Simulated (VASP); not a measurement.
Crystal: CdAg.

```xyz
2
Lattice="3.3300 0.0000 0.0000 0.0000 3.3300 0.0000 0.0000 0.0000 3.3300" Properties=species:S:1:pos:R:3 pbc="T T T"
Cd    1.6650    1.6650    1.6650
Ag    0.0000    0.0000    0.0000
```

* Program: VASP 6.6.1
* Task: relaxation of cell and atoms
* Functional: LDA
* Potentials or basis: VASP PAW LDA potentials, release 64 (Cd, Ag)
* Cutoff: 500 eV
* k mesh: 10 × 10 × 10
* Occupations: methfessel-paxton, width 0.1 eV
* Spin: no spin polarisation

At the start: pressure -5.2 GPa; volume 18.46 Å³/atom.

Q: How do energy, volume and symmetry change on relaxing?

A: Over 3 steps the energy falls by 16.8 meV/atom and the volume is 17.50 Å³/atom (-5.2 %); space group Pm-3m (No. 221, to 0.1 Å) before and after.

The path:
| step | energy change (eV) | largest force (eV/Å) | pressure (GPa) | volume (Å³) |
| --- | --- | --- | --- | --- |
| 1 | 0.0000 | 0.0000 | -5.23 | 36.93 |
| 2 | -0.0183 | 0.0000 | 4.27 | 33.80 |
| 3 | -0.0336 | 0.0000 | -0.01 | 34.99 |

Final structure:
```
CELL_PARAMETERS angstrom
3.27078 0.00000 0.00000
0.00000 3.27078 0.00000
0.00000 0.00000 3.27078
ATOMIC_POSITIONS crystal
Cd 0.50000 0.50000 0.50000
Ag 0.00000 0.00000 0.00000
```

The LDA cell relaxation behind this (2 atoms in its input) took 43 s of wall time on one MPI rank of Intel Xeon 8481C. Launch command: `mpirun -np 1 vasp_std > vasp.out`. The host was shared with other jobs, which can slow a run.
